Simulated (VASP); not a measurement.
A run of VASP 6.6.1:

The input INCAR:

```
ALGO = Normal
EDIFF = 1E-7
EDIFFG = -0.01
ENCUT = 600
GGA = PE
GGA_COMPAT = F
IBRION = 2
ISIF = 3
ISMEAR = 1
IVDW = 13
LASPH = T
LCHARG = F
LREAL = F
LWAVE = F
NELM = 120
NELMIN = 4
NSW = 80
PREC = Accurate
SIGMA = 0.05
```

File KPOINTS:

```
k-points
0
Gamma
  6 6 4
```

Contents of POSCAR:

```
SnO
1.0
    3.7986000000      0.0000000000      0.0000000000
    0.0000000000      3.7986000000      0.0000000000
    0.0000000000      0.0000000000      4.8408000000
Sn O
2 2
Direct
    0.5000000000      0.0000000000      0.2369000000
    0.0000000000      0.5000000000      0.7631000000
    0.0000000000      0.0000000000      0.0000000000
    0.5000000000      0.5000000000      0.0000000000
```

Potentials or basis: VASP PAW PBE potentials, release 64 (Sn_d, O).

The run is started by

```console
$ cat potpaw_PBE.64/Sn_d/POTCAR potpaw_PBE.64/O/POTCAR > POTCAR
$ mpirun -np 1 vasp_std > vasp.out
```

Hardware: 1 thread of Intel(R) Xeon(R) Processor (Emerald Rapids) (shared host).

Task: How long does it take, and how much memory?

Result: Wall time 6.7 min on 1 thread of Intel(R) Xeon(R) Processor (Emerald Rapids), with other jobs on the host, peak memory 0.22 GiB. Counts: scf iterations 128, k points 30, ion steps 13.
